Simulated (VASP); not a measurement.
Set up this calculation in VASP 6.6.1, as the native input.

```yaml
Task: single point
Functional: PBE
Potentials_or_basis: VASP PAW PBE potentials, release 64 (Cs_sv)
Cutoff: 400 eV
k_mesh: 6 × 6 × 6
Occupations: gaussian, width 0.1 eV
Spin: no spin polarisation
Dipole_correction: no
Further_INCAR_settings: ALGO = Normal; EDIFF = 1e-06; NBANDS = 16
```

The structure of Cs lies in POSCAR:

```
Cs
1.0
    0.0000000000      4.6928544700      4.6928544700
    4.6928544700      0.0000000000      4.6928544700
    4.6928544700      4.6928544700      0.0000000000
Cs
2
Direct
    0.2500000000      0.2500000000      0.2500000000
    0.7500000000      0.7500000000      0.7500000000
```

These files were run (other wordings do the same):

INCAR

```
PREC     = Accurate       # precision mode
ENCUT    = 400            # plane-wave cutoff, eV
EDIFF    = 1E-6           # SCF threshold, eV
ISMEAR   = 0              # smearing method
SIGMA    = 0.1            # smearing width, eV
LREAL    = F              # projectors in reciprocal space
LASPH    = T              # aspherical terms in the spheres
NELM     = 120            # most SCF steps
ALGO     = Normal         # electronic algorithm
ISIF     = 2              # what is computed and relaxed
LWAVE    = F              # write WAVECAR
LCHARG   = T              # write CHGCAR
GGA      = PE             # functional
LELF     = T              # ELF
LVHAR    = T            
NBANDS   = 16             # bands
GGA_COMPAT= F
```

KPOINTS

```
Automatic mesh
0
Gamma
  6 6 6
```

Potentials or basis: VASP PAW PBE potentials, release 64 (Cs_sv).

Run with:

```console
$ cat potpaw_PBE.64/Cs_sv/POTCAR > POTCAR
$ mpirun -np 1 vasp_std > vasp.out
```

It gave:

```json
{
 "Pressure": "0.5 GPa",
 "Band gap on the k mesh": "zero (bands 9 and 10 overlap by 0.37 eV)"
}
```

Caveat: spin-orbit coupling is left out, which moves the levels of the heavy elements.

Wall time 56 s on 1 thread of Intel Xeon 8259CL, on a shared host, peak memory 0.29 GiB.
